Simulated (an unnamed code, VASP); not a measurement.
As in VASP and in the unnamed code

POSCAR

```
As
1.0
    1.7950784285      1.0363890139      5.0542643309
   -1.7950784285      1.0363890139      5.0542643309
    0.0000000000     -2.0727780278      5.0542643309
As
2
Direct
    0.7883402482      0.7883402482      0.7883402482
    0.2116597518      0.2116597518      0.2116597518
```

The input INCAR.step1:

```
  PREC = Accurate
  ENCUT = 520
  ISMEAR = 1
  SIGMA = 0.6
  LREAL = F
  LASPH = T
  NELM = 100
  NBANDS = 12
  GGA = PE
  ALGO = Normal
  EDIFF = 1E-4
  LWAVE = T
  LCHARG = F
```

Contents of INCAR.step2:

```
  PREC = Accurate
  ENCUT = 520
  EDIFF = 1E-6
  ISMEAR = 1
  SIGMA = 0.6
  LREAL = F
  LASPH = T
  NELM = 100
  ALGO = Normal
  ISIF = 2
  LWAVE = F
  LCHARG = T
  METAGGA = R2SCAN
  LMIXTAU = T
  LELF = T
  LVHAR = T
  NBANDS = 12
  ISTART = 1
```

The input KPOINTS:

```
regular mesh
0
Gamma
  10 10 10
```

Input for the unnamed code:

```yaml
crystal:
  lattice:
    - [1.7950784285, 1.0363890139, 5.0542643309]
    - [-1.7950784285, 1.0363890139, 5.0542643309]
    - [0.0, -2.0727780278, 5.0542643309]
  atoms:
    - { symbol: As, position: [0.7883402482, 0.7883402482, 0.7883402482] }
    - { symbol: As, position: [0.2116597518, 0.2116597518, 0.2116597518] }
hamiltonian:
  xc: r2scan
  pseudopotentials:
    kind: paw
    paw:
      As: "pseudopotentials/As.paw"
basis:
  ecutwfc: 500
  fft_grid_basis: typed
kpoints:
  mp_grid: { grid: [10, 10, 10], shift: [0, 0, 0] }
magnetization:
  spin_polarized: false
scf:
  occupations: { method: methfessel_paxton, width: 0.6 }
  lower_state_search: "off"
output:
  stress: true
```

Alike in both runs: task single point; functional r2SCAN; k mesh 10 × 10 × 10; occupations methfessel-paxton of order 1, width 0.6 eV; no spin polarisation.

```csv
,VASP,unnamed code
version,VASP 6.6.1,unnamed code
potentials or method,"VASP PAW PBE potentials, release 64 (As)","plane waves (500 eV) with PAW, scalar-relativistic"
plane-wave cutoff (eV),520,500
valence electrons in the cell,10,30
```

|  | VASP | unnamed code | unnamed code less VASP |
| --- | --- | --- | --- |
| pressure (GPa) | 0.1 | 0.0 | -0.13 |
| traceless stress, the component that is largest in VASP (GPa) | 0.17 | 0.08 | -0.092 |

VASP's potentials were made for PBE, not for r2SCAN. The functional is the same, so the differences come from potentials, cutoffs and numerics. VASP's potentials hold 10 valence electrons a cell and the unnamed code's 30, so a difference there can come from the potentials and not from the codes.

Cost of the runs:

|  | VASP | unnamed code |
| --- | --- | --- |
| wall time | not given | 8.2 s |
| run on | 1 core | 2 threads |
| processor | Intel Xeon 8259CL | Arm Neoverse V1 |
| launch command | `mpirun -np 1 vasp_std > vasp.out` | `dft run input.yaml --threads 2 --pin off --max-ram 5120MiB --backend cpu --events-out ev --progress --plain --runs-dir out` |

Each time is that of a single run on a shared host, so it is rough. A time includes anything else that the run computed. The unnamed code was a development build.
